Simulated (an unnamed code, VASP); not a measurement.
In4Sb: VASP beside the unnamed code

```
In Sb
1.0
    -3.16427    3.16427    3.16427
     3.16427   -3.16427    3.16427
     3.16427    3.16427   -3.16427
In Sb
4 1
Direct
  0.50000 0.50000 0.50000
  0.50000 0.00000 0.00000
  0.00000 0.00000 0.50000
  0.00000 0.50000 0.00000
  0.00000 0.00000 0.00000
```

Change from the starting cell: species swapped into the Hg4Pt type (Im-3m, No. 229).

Alike in both runs: task relaxation of cell and atoms; functional PBE; k mesh 4 × 4 × 4; occupations gaussian, width 0.1 eV; no spin polarisation.

|  | VASP | unnamed code |
| --- | --- | --- |
| version | VASP 6.6.1 | unnamed code |
| potentials or method | VASP PAW PBE potentials, release 64 (In_d, Sb), cutoff 600 eV | scalar-relativistic, plane waves, PAW |
| valence electrons in the cell | 57 | 67 |

```csv
,VASP,unnamed code,unnamed code less VASP
"gap on the k mesh at the Fermi level, each at its own relaxed structure (eV)",none,none,-
relaxed volume (Å³/atom),34.06,33.94,-0.123
relaxed cell length with the largest relative difference (Å),6.048,6.041,-0.0073
```

A gap of «none» marks a metal or a gap that the smearing closes. VASP's potentials hold 57 valence electrons a cell and the unnamed code's 67, so a difference there can come from the potentials and not from the codes.

Spin-orbit coupling is off throughout. Noted on VASP's run: the volume moved by over 15 %.

Run times:

- unnamed code: 8.5 s of wall time on 1 thread of an AMD EPYC 9R45 (Zen 5), started by `dft run input.yaml --threads 1 --pin off --max-ram 2560MiB --backend cpu --events-out ev --progress --plain --runs-dir out`.

Each run was timed once on a host shared with other jobs, which can slow it. The unnamed code's time covers its whole relaxation, of 7 steps. The unnamed code was a development build. These times show the scale of the cost.
